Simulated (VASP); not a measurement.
# Si2AgRu2 (P1) in VASP: single point with PBE

Aim: the single point of Si2AgRu2 with PBE.

Everything below comes from runs of VASP 6.6.1. Logs are shortened: lines on timing, memory, paths and dates and some standing lists are left out, and cuts for length are marked.

## Step 1: The cell of the first run

The typed cell holds 5 atoms: a = 3.862 Å, b = 3.878 Å, c = 5.588 Å, α = 69.72°, β = 69.57°, γ = 89.99°.

## Step 2: Single point, PBE

File INCAR:

```
SYSTEM = Si2AgRu2
PREC = Accurate
ENCUT = 400
EDIFF = 1E-6
ISMEAR = 0
SIGMA = 0.1
LREAL = .FALSE.
LASPH = .TRUE.
NELM = 120
ALGO = Normal
ISIF = 2
LWAVE = .FALSE.
LCHARG = .FALSE.
GGA = PE
NBANDS = 32
GGA_COMPAT = .FALSE.
```

File KPOINTS:

```
regular mesh
0
G
  4 4 3
  0 0 0
```

File POSCAR:

```
Si2AgRu2
1.0
    0.0003760000      3.8616840000     -0.0077990000
    3.8779470000      0.0003760000      0.0012110000
    1.9376420000      1.9408130000     -4.8683210000
Ag Si Ru
1 2 2
Direct
    0.0225228400      0.0070498798      0.0087629558
    0.3862858941      0.3707495420      0.2276440551
    0.6453614107      0.6176552333      0.7722618962
    0.7358822562      0.2454856209      0.5174650844
    0.2604253203      0.7512783044      0.4918300870
```

Potentials or basis: VASP PAW PBE potentials, release 64 (Ag, Si, Ru_pv).

On the command line:

```
$ cat potpaw_PBE.64/Ag/POTCAR potpaw_PBE.64/Si/POTCAR potpaw_PBE.64/Ru_pv/POTCAR > POTCAR
$ mpirun -np 1 vasp_std > vasp.out
```

OUTCAR:

```text
SYSTEM = Si2AgRu2
   PREC = Accurate
   ENCUT = 400
   EDIFF = 1E-6
   ISMEAR = 0
   LREAL = .FALSE.
   LASPH = .TRUE.
   NELM = 120
   ISIF = 2
   GGA = PE

 ion  position               nearest neighbor table
   1  0.023  0.007  0.009-   2 2.80   2 2.94   3 2.94   2 2.94   3 2.96   3 2.98   4 2.99   3 3.00
                             5 3.00   2 3.07   5 3.09   4 3.13   5 3.14   4 3.16   4 3.16   5 3.21
   2  0.386  0.371  0.228-   3 2.22   5 2.29   5 2.37   4 2.38   4 2.40   1 2.80   1 2.94   1 2.94
                             1 3.07
   3  0.645  0.618  0.772-   2 2.22   5 2.28   4 2.30   4 2.31   5 2.45   1 2.94   1 2.96   1 2.98
                             1 3.00
   4  0.736  0.245  0.517-   3 2.30   3 2.31   2 2.38   2 2.40   5 2.69   5 2.73   5 2.75   5 2.79
                             1 2.99   1 3.13   1 3.16   1 3.16
   5  0.260  0.751  0.492-   3 2.28   2 2.29   2 2.37   3 2.45   4 2.69   4 2.73   4 2.75   4 2.79
                             1 3.00   1 3.09   1 3.14   1 3.21

  LATTYP: Found a triclinic cell.
 ALAT       =     5.5761887111
 B/A-ratio  =     0.6954476271
 C/A-ratio  =     0.6925324973
 COS(alpha) =     0.0001936943
 COS(beta)  =     0.3428171938
 COS(gamma) =     0.3483356632

  Lattice vectors:

 A1 = (   1.9406810000,   1.9212470000,   4.8617330000)
 A2 = (   3.8779470000,   0.0003760000,   0.0012110000)
 A3 = (   0.0003760000,   3.8616840000,  -0.0077990000)

Analysis of symmetry for initial positions (statically):
=====================================================================
 Subroutine PRICEL returns:
 Original cell was already a primitive cell.

 Routine SETGRP: Setting up the symmetry group for a
 triclinic supercell.

 Subroutine GETGRP returns: Found  1 space group operations
 (whereof  1 operations were pure point group operations)
 out of a pool of  2 trial point group operations.

The static configuration has the point symmetry C_1 .

Analysis of symmetry for dynamics (positions and initial velocities):
=====================================================================
 Subroutine PRICEL returns:
 Original cell was already a primitive cell.

 Routine SETGRP: Setting up the symmetry group for a
 triclinic supercell.

 Subroutine GETGRP returns: Found  1 space group operations
 (whereof  1 operations were pure point group operations)
 out of a pool of  2 trial point group operations.

The dynamic configuration has the point symmetry C_1 .

 Subroutine INISYM returns: Found  1 space group operations
 (whereof  1 operations are pure point group operations),
 and found     1 'primitive' translations

----------------------------------------------------------------------------------------

                                     Primitive cell

  volume of cell :      72.8555

  direct lattice vectors                    reciprocal lattice vectors
     0.000376000  3.861684000 -0.007799000    -0.000057385  0.259163003  0.103295517
     3.877947000  0.000376000  0.001211000     0.257836316  0.000182295  0.102694189
     1.937642000  1.940813000 -4.868321000     0.000064229 -0.000415131 -0.205549560

  length of vectors
     3.861691894  3.877947207  5.587643598     0.278990017  0.277535035  0.205549989

  position of ions in fractional coordinates (direct lattice)
     0.022522840  0.007049880  0.008762956
     0.386285894  0.370749542  0.227644055
     0.645361411  0.617655233  0.772261896
     0.735882256  0.245485621  0.517465084
     0.260425320  0.751278304  0.491830087

  ion indices of the primitive-cell ions
   primitive index   ion index
                 1           1
                 2           2
                 3           3
                 4           4
                 5           5

----------------------------------------------------------------------------------------

 KPOINTS: regular mesh

Automatic generation of k-mesh.
 Grid dimensions read from file:
 generate k-points for:    4    4    3

 Generating k-lattice:

  Cartesian coordinates                     Fractional coordinates (reciprocal lattice)
    -0.000014346  0.064790751  0.025823879     0.250000000  0.000000000 -0.000000000
     0.064459079  0.000045574  0.025673547    -0.000000000  0.250000000 -0.000000000
     0.000021410 -0.000138377 -0.068516520     0.000000000  0.000000000  0.333333333

  Length of vectors
     0.069747504  0.069383759  0.068516663

  Shift w.r.t. Gamma in fractional coordinates (k-lattice)
     0.000000000  0.000000000  0.000000000

 Subroutine IBZKPT returns following result:
 ===========================================

 Found     26 irreducible k-points:

 Following reciprocal coordinates:
            Coordinates               Weight
  0.000000  0.000000  0.000000      1.000000
  0.250000  0.000000  0.000000      2.000000
  0.500000  0.000000  0.000000      1.000000
  0.000000  0.250000  0.000000      2.000000
  0.250000  0.250000  0.000000      2.000000
  0.500000  0.250000  0.000000      2.000000
[... 16 lines left out ...]
  0.000000 -0.250000  0.333333      2.000000
  0.250000 -0.250000  0.333333      2.000000
 [... further k-points ...]
   k-points           NKPTS =     26   k-points in BZ     NKDIM =     26   number of bands    NBANDS=     32
   number of dos      NEDOS =    301   number of ions     NIONS =      5
   total plane-waves  NPLWV =  28224
   dimension x,y,z NGX =    28 NGY =   28 NGZ =   36
   dimension x,y,z NGXF=    56 NGYF=   56 NGZF=   72
   ions per type =               1   2   2
   NGX,Y,Z   is equivalent  to a cutoff of  12.05, 12.00, 10.71 a.u.
   NGXF,Y,Z  is equivalent  to a cutoff of  24.11, 24.01, 21.42 a.u.
 SYSTEM =  Si2AgRu2
   PREC   = accura    normal or accurate (medium, high low for compatibility)
   ISTART =      0    job   : 0-new  1-cont  2-samecut
   ICHARG =      2    charge: 1-file 2-atom 10-const
   ISPIN  =      1    spin polarized calculation?
   LNONCOLLINEAR =      F non collinear calculations
   LSORBIT =      F    spin-orbit coupling
   LASPH  =      T    aspherical Exc in radial PAW
   ENCUT  =  400.0 eV  29.40 Ry    5.42 a.u.   6.30  6.32  9.11*2*pi/ulx,y,z
   NELM   =    120;   NELMIN=  2; NELMDL= -5     # of ELM steps
   EDIFF  = 0.1E-05   stopping-criterion for ELM
   LREAL  =      F    real-space projection
   EDIFFG = 0.1E-04   stopping-criterion for IOM
   NSW    =      0    number of steps for IOM
   IBRION =     -1    ionic relax: 0-MD 1-quasi-New 2-CG
   NFREE  =      0    steps in history (QN), initial steepest desc. (CG)
   ISIF   =      2    stress and relaxation
   ISYM   =      2    0-nonsym 1-usesym 2-fastsym
   POTIM  = 0.5000    time-step for ionic-motion
   TEBEG  =    0.0;   TEEND  =   0.0 temperature during run
   PSTRESS=    0.0 pullay stress
   NELECT =      47.0000    total number of electrons
   NUPDOWN=      -1.0000    fix difference up-down
   EMIN   =  10.00;   EMAX   =-10.00  energy-range for DOS
   EFERMI =   0.00;   METHOD = LEGACY
   ISMEAR =     0;   SIGMA  =   0.10  broadening in eV -4-tet -1-fermi 0-gaus
   EFERMI_NEDOS =   21; number of points for ismear=-14 and -15
   IALGO  =     38    algorithm
   IMIX   =      4    mixing-type and parameters
     AMIX     =   0.40;   BMIX     =  1.00
     AMIX_MAG =   1.60;   BMIX_MAG =  1.00
  volume/ion in A,a.u.               =      14.57        98.33
  Fermi-wavevector in a.u.,A,eV,Ry     =   1.414556  2.673123 27.224826  2.000968
  Thomas-Fermi vector in A             =   2.536086
   LORBIT       =      0    0 simple, 1 ext, 2 COOP (PROOUT), +10 PAW based schemes
   GGA     = PE    functional components
   LHFCALC =     F    Hartree Fock is set to
   AEXX    =    0.0000 exact exchange contribution
   IVDW    =     0    specifies the selected vdW correction
   LEPSILON=     F    determine dielectric tensor
   LRPA    =     F    only Hartree local field effects (RPA)
 non-spin polarized calculation
 Gauss-broadening in eV      SIGMA  =   0.10
  energy-cutoff  :      400.00
  volume of cell :       72.86
 maximum number of plane-waves:      1336
 NGX is ok and might be reduce to    28

 number of electron      47.0000000 magnetization

 Free energy of the ion-electron system (eV)
  ---------------------------------------------------
  ext. energy  EPLUGINS =         0.00000000
  ---------------------------------------------------
  free energy    TOTEN  =       -32.45965132 eV

  energy without entropy =      -32.43725045  energy(sigma->0) =      -32.44845088

 E-fermi :  10.0835     XC(G=0): -12.3922

 val. band max:       10.0451338825   @ k =   0.5000   0.5000   0.0000
 cond. band min:      10.0887623888   @ k =  -0.2500   0.2500  -0.0000
 fundamental gap:      0.0436285063
 Fermi energy:        10.0834942657

 k-point     1 :       0.0000    0.0000    0.0000
  band No.  band energies     occupation
      1     -32.2535      2.00000
      2     -32.2414      2.00000
      3     -31.9164      2.00000
      4     -31.8293      2.00000
      5     -31.8109      2.00000
      6     -31.7833      2.00000
[... 24 lines left out ...]
     31      18.6782      0.00000
     32      18.8575      0.00000

 k-point     2 :       0.2500    0.0000    0.0000
  band No.  band energies     occupation
      1     -32.1932      2.00000
      2     -32.1871      2.00000
      3     -31.9157      2.00000
      4     -31.8780      2.00000
      5     -31.8702      2.00000
      6     -31.8084      2.00000
[... 24 lines left out ...]
     31      18.0084      0.00000
     32      18.3924      0.00000
[... 733 lines left out ...]
     31      17.5441      0.00000
     32      18.0597      0.00000

 k-point    24 :       0.2500   -0.2500    0.3333
  band No.  band energies     occupation
      1     -32.2805      2.00000
      2     -32.0869      2.00000
      3     -31.9914      2.00000
      4     -31.8889      2.00000
      5     -31.8355      2.00000
      6     -31.7789      2.00000
[... 24 lines left out ...]
     31      17.4875      0.00000
     32      17.6683      0.00000

 [... further k-points ...]

------------------------ aborting loop because EDIFF is reached ----------------------------------------

  FORCE on cell =-STRESS in cart. coord.  units (eV):
  Direction    XX          YY          ZZ          XY          YZ          ZX
  --------------------------------------------------------------------------------------
  -------------------------------------------------------------------------------------
  Total        8.5978295      5.9001756      5.4073212     -0.0414489      1.0005466      0.6642226
  in kB      189.0764166    129.7518235    118.9133740     -0.9115112     22.0032010     14.6070393
  external PRESSURE =     145.9138714 kB  Pullay stress =       0.0000000 kB

 VOLUME and BASIS-vectors are now :
 -----------------------------------------------------------------------------
  energy-cutoff  :      400.00
  volume of cell :       72.86
      direct lattice vectors                 reciprocal lattice vectors
     0.000376000  3.861684000 -0.007799000    -0.000057385  0.259163003  0.103295517
     3.877947000  0.000376000  0.001211000     0.257836316  0.000182295  0.102694189
     1.937642000  1.940813000 -4.868321000     0.000064229 -0.000415131 -0.205549560

 POSITION                                       TOTAL-FORCE (eV/Angst)
 -----------------------------------------------------------------------------------
      0.04433      0.10399     -0.04283        -0.151470     -0.151928      0.090446
      1.87898      1.93367     -1.11081         0.660971     -0.152348     -1.220423
      3.89184      3.99123     -3.76390         0.166897     -0.862369      0.579189
      1.95492      3.84614     -2.52463        -0.171984      0.400565      0.837298
      3.86651      1.96051     -2.39551        -0.504414      0.766080     -0.286510
 -----------------------------------------------------------------------------------
    total drift:                                0.000063     -0.000207      0.000396

  FREE ENERGIE OF THE ION-ELECTRON SYSTEM (eV)
  ---------------------------------------------------
  free  energy   TOTEN  =       -32.4596513224 eV

  energy  without entropy=      -32.4372504461  energy(sigma->0) =      -32.44845088
```

It took 60 s on 1 thread of Intel Xeon 8481C, shared host; peak memory 0.19 GiB.

What came out:

```
Free energy            : -32.4597 eV
Pressure               : 14.6 GPa
Largest force          : 1.396 eV/Å
Band gap on the k mesh : zero (an odd number of electrons rules out a gap without spin polarisation)
```

Forces in eV/Å, atoms in the order of the input:
```
Ag  -0.151 -0.152  0.090
Si   0.661 -0.152 -1.220
Si   0.167 -0.862  0.579
Ru  -0.172  0.401  0.837
Ru  -0.504  0.766 -0.287
```

Stress tensor (GPa, compression positive):
```
18.91 -0.09  1.46
-0.09 12.98  2.20
 1.46  2.20 11.89
```

Levels at points of the mesh, in eV from the Fermi level:
| k point | band 22 | band 23 | band 24 | band 25 | band 26 | band 27 |
| --- | --- | --- | --- | --- | --- | --- |
| (0.00, 0.00, 0.00) | -0.56 | 0.75 | 2.44 | 2.63 | 2.76 | 2.88 |
| (0.50, 0.00, 0.00) | -1.19 | -1.06 | -0.88 | 1.24 | 3.04 | 3.85 |
| (0.00, 0.50, 0.00) | -1.28 | -1.21 | -1.07 | 1.16 | 2.83 | 3.57 |
| (0.50, 0.50, 0.00) | -1.17 | -0.96 | -0.07 | -0.04 | 2.34 | 2.85 |

Caveat: the k points lie up to 0.44 Å⁻¹ apart, too coarse for converged energies and pressures of a metal; forces of over 1 eV/Å act on the atoms, so gaps and moduli don't describe the material at rest.

The gap in the log of VASP goes by the Fermi energy; the results here count the filled bands.